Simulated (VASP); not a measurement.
# CsH (P4/mmm) in VASP: notebook, part 2 of 2

VASP 6.6.1. Earlier steps stand in the parts before.

### Step 4. Single point, r2SCAN (film at in-plane strain +0.02)

File POSCAR:

```
CsH
1.0
    3.8947767108      0.0000000000      0.0000000000
    0.0000000000      3.8947767108      0.0000000000
    0.0000000000      0.0000000000      3.8183760735
Cs H
1 1
Direct
    0.0000000000      0.0000000000      0.0000000000
    0.5000000000      0.5000000000      0.5000000000
```

File INCAR.step1:

```
PREC = Accurate
ENCUT = 550
ISMEAR = 0
SIGMA = 0.01
LREAL = F
LASPH = T
NELM = 120
NBANDS = 12
GGA = PE
ALGO = Normal
EDIFF = 1E-5
LWAVE = T
LCHARG = F
GGA_COMPAT = F
```

File INCAR.step2:

```
PREC = Accurate
ENCUT = 550
EDIFF = 1E-6
ISMEAR = 0
SIGMA = 0.01
LREAL = F
LASPH = T
NELM = 120
ALGO = Normal
ISIF = 2
LWAVE = F
LCHARG = F
METAGGA = R2SCAN
LMIXTAU = T
NBANDS = 12
ISTART = 1
GGA_COMPAT = F
```

File KPOINTS:

```
regular mesh
0
Gamma
  6 6 6
```

Potentials or basis: VASP PAW PBE potentials, release 64 (Cs_sv, H).

Launch:

```console
$ cat potpaw_PBE.64/Cs_sv/POTCAR potpaw_PBE.64/H/POTCAR > POTCAR
$ cp INCAR.step1 INCAR
$ mpirun -np 1 vasp_std > vasp.out
$ cp INCAR.step2 INCAR
$ mpirun -np 1 vasp_std > vasp.out
```

OUTCAR:

```text
PREC = Accurate
   ENCUT = 550
   EDIFF = 1E-6
   ISMEAR = 0
   LREAL = F
   LASPH = T
   NELM = 120
   ISIF = 2
   METAGGA = R2SCAN
   ISTART = 1

 ion  position               nearest neighbor table
   1  0.000  0.000  0.000-
   2  0.500  0.500  0.500-

  LATTYP: Found a simple tetragonal cell.
 ALAT       =     3.8947767108
 C/A-ratio  =     0.9803838210

[... 544 lines left out ...]
     10       8.1044      0.00000
     11       8.7566      0.00000
     12      11.1423      0.00000

 [... further k-points ...]

------------------------ aborting loop because EDIFF is reached ----------------------------------------

  FORCE on cell =-STRESS in cart. coord.  units (eV):
  Direction    XX          YY          ZZ          XY          YZ          ZX
  --------------------------------------------------------------------------------------
  -------------------------------------------------------------------------------------
  Total       -0.2737848     -0.2737848      0.0258531      0.0000000      0.0000000     -0.0000000
  in kB       -7.5731431     -7.5731431      0.7151198      0.0000000      0.0000000     -0.0000000
  external PRESSURE =      -4.8103888 kB  Pullay stress =       0.0000000 kB

 VOLUME and BASIS-vectors are now :
 -----------------------------------------------------------------------------
  energy-cutoff  :      550.00
  volume of cell :       57.92
      direct lattice vectors                 reciprocal lattice vectors
     3.894776711  0.000000000  0.000000000     0.256754128  0.000000000  0.000000000
     0.000000000  3.894776711  0.000000000     0.000000000  0.256754128  0.000000000
     0.000000000  0.000000000  3.818376074     0.000000000  0.000000000  0.261891438

 POSITION                                       TOTAL-FORCE (eV/Angst)
 -----------------------------------------------------------------------------------
      0.00000      0.00000      0.00000         0.000000      0.000000      0.000000
      1.94739      1.94739      1.90919         0.000000      0.000000      0.000000
 -----------------------------------------------------------------------------------
    total drift:                                0.000000      0.000000     -0.000000

  FREE ENERGIE OF THE ION-ELECTRON SYSTEM (eV)
  ---------------------------------------------------
  free  energy   TOTEN  =       -28.9517027174 eV

  energy  without entropy=      -28.9517027174  energy(sigma->0) =      -28.95170272
```

OUTCAR.step1:

```text
PREC = Accurate
   ENCUT = 550
   ISMEAR = 0
   LREAL = F
   LASPH = T
[... 582 lines left out ...]
 -----------------------------------------------------------------------------------
      0.00000      0.00000      0.00000         0.000000      0.000000      0.000000
      1.94739      1.94739      1.90919         0.000000      0.000000      0.000000
 -----------------------------------------------------------------------------------
    total drift:                               -0.000000      0.000000      0.000000

  FREE ENERGIE OF THE ION-ELECTRON SYSTEM (eV)
  ---------------------------------------------------
  free  energy   TOTEN  =        -4.4456900893 eV

  energy  without entropy=       -4.4456900893  energy(sigma->0) =       -4.44569009
```

OSZICAR.step1:

```text
N       E                     dE             d eps       ncg     rms          rms(c)
DAV:   1     0.436183705732E+02    0.43618E+02   -0.43431E+03   960   0.722E+02
DAV:   2    -0.191091455578E+01   -0.45529E+02   -0.42883E+02  1200   0.119E+02
DAV:   3    -0.518318685273E+01   -0.32723E+01   -0.32664E+01  1192   0.335E+01
DAV:   4    -0.520503902973E+01   -0.21852E-01   -0.21850E-01  1112   0.319E+00
DAV:   5    -0.520511379861E+01   -0.74769E-04   -0.74769E-04  1200   0.197E-01    0.350E+00
DAV:   6    -0.456901917935E+01    0.63609E+00   -0.64553E-01  1076   0.277E+00    0.142E+00
DAV:   7    -0.443412984985E+01    0.13489E+00   -0.57350E-01  1064   0.263E+00    0.597E-01
DAV:   8    -0.445314150040E+01   -0.19012E-01   -0.65816E-02  1016   0.957E-01    0.381E-01
DAV:   9    -0.444562906304E+01    0.75124E-02   -0.12966E-02  1096   0.408E-01    0.645E-02
DAV:  10    -0.444568177082E+01   -0.52708E-04   -0.14348E-03  1056   0.144E-01    0.212E-02
DAV:  11    -0.444569008934E+01   -0.83185E-05   -0.28291E-05  1152   0.272E-02
   1 F= -.44456901E+01 E0= -.44456901E+01  d E =-.397324E-95
```

It used 140 s of CPU time on 1 thread of Intel Xeon 8481C, on a shared host.

Results:

```yaml
Free_energy: -28.9517 eV
Pressure: -0.5 GPa
Band_gap_on_the_k_mesh: 3.09 eV (least direct gap 3.12 eV)
```

Caveat: the cell differs from its parent crystal (film at in-plane strain +0.02); the PAW data sets were made with another functional, which shifts forces and pressure a little; spin-orbit coupling is left out, which moves the levels of the heavy elements.

### Step 5. Single point, r2SCAN (film at in-plane strain -0.02)

File POSCAR:

```
CsH
1.0
    3.7420403692      0.0000000000      0.0000000000
    0.0000000000      3.7420403692      0.0000000000
    0.0000000000      0.0000000000      3.8120480053
Cs H
1 1
Direct
    0.0000000000      0.0000000000      0.0000000000
    0.5000000000      0.5000000000      0.5000000000
```

File INCAR.step1:

```
SYSTEM = CsH
  PREC = Accurate
  ENCUT = 550
  ISMEAR = 0
  SIGMA = 0.01
  LREAL = .FALSE.
  LASPH = .TRUE.
  NELM = 120
  NBANDS = 12
  GGA = PE
  ALGO = Normal
  EDIFF = 1E-5
  LWAVE = .TRUE.
  LCHARG = .FALSE.
  GGA_COMPAT = .FALSE.
```

File INCAR.step2:

```
SYSTEM = CsH
  PREC = Accurate
  ENCUT = 550
  EDIFF = 1E-6
  ISMEAR = 0
  SIGMA = 0.01
  LREAL = .FALSE.
  LASPH = .TRUE.
  NELM = 120
  ALGO = Normal
  ISIF = 2
  LWAVE = .FALSE.
  LCHARG = .FALSE.
  METAGGA = R2SCAN
  LMIXTAU = .TRUE.
  NBANDS = 12
  ISTART = 1
  GGA_COMPAT = .FALSE.
```

File KPOINTS:

```
regular mesh
0
G
  6 6 6
  0 0 0
```

Launch:

```console
$ cat potpaw_PBE.64/Cs_sv/POTCAR potpaw_PBE.64/H/POTCAR > POTCAR
$ cp INCAR.step1 INCAR
$ mpirun -np 1 vasp_std > vasp.out
$ cp INCAR.step2 INCAR
$ mpirun -np 1 vasp_std > vasp.out
```

It took 68 s on 1 thread of Intel Xeon 8481C, shared host; peak memory 0.18 GiB.

It converged, with:

```yaml
Free_energy: -28.9496 eV
Pressure: 0.7 GPa
Band_gap_on_the_k_mesh: 3.04 eV
```

Stress tensor (GPa, compression positive):
```
0.98 0.00 0.00
0.00 0.98 0.00
0.00 0.00 0.10
```

Levels at points of the mesh, in eV from the valence-band top:
```tsv
k point	band 1	band 2	band 3	band 4	band 5	band 6	band 7	band 8	band 9	band 10
(0.00, 0.00, 0.00)	-22.46	-8.12	-8.03	-8.03	-1.92	3.80	3.83	8.34	10.19	10.19
(0.50, 0.00, 0.00)	-22.26	-9.78	-7.93	-7.85	-0.19	3.34	4.67	6.52	6.77	10.50
(0.50, 0.50, 0.00)	-22.07	-9.41	-9.41	-7.76	-1.27	5.17	6.84	7.58	7.58	7.68
(0.00, 0.00, 0.50)	-22.29	-9.68	-7.87	-7.87	-0.20	3.28	4.58	6.83	6.83	10.64
(0.50, 0.00, 0.50)	-22.10	-9.45	-9.31	-7.71	-1.31	5.08	7.10	7.64	7.68	7.71
(0.50, 0.50, 0.50)	-21.91	-9.18	-9.18	-9.05	0.00	3.04	3.18	3.18	12.52	12.77
```

Caveat: the cell differs from its parent crystal (film at in-plane strain -0.02); the PAW data sets were made with another functional, which shifts forces and pressure a little; spin-orbit coupling is left out, which moves the levels of the heavy elements. A k mesh can miss the band edges.

### Step 6. The runs side by side

```tsv
cell	gap on the mesh (eV)	pressure (GPa)
a = 3.799, b = 3.799, c = 3.830 Å, 2 atoms	3.11	0.1
a = 3.895, b = 3.895, c = 3.773 Å, 2 atoms	3.08	-0.3
a = 3.895, b = 3.895, c = 3.818 Å, 2 atoms	3.09	-0.5
a = 3.742, b = 3.742, c = 3.812 Å, 2 atoms	3.04	0.7
```

Alike in all rows: task single point; level r2SCAN; potentials or basis VASP PAW PBE potentials, release 64 (Cs_sv, H); no spin polarisation; k mesh 6 × 6 × 6; cutoff (eV) 550; smearing gaussian 0.01 eV.

Caveats: the PAW data sets were made with another functional, which shifts forces and pressure a little; spin-orbit coupling is left out, which moves the levels of the heavy elements.

Total energies depend on the potentials used, so only differences within one code and one set of settings carry meaning.
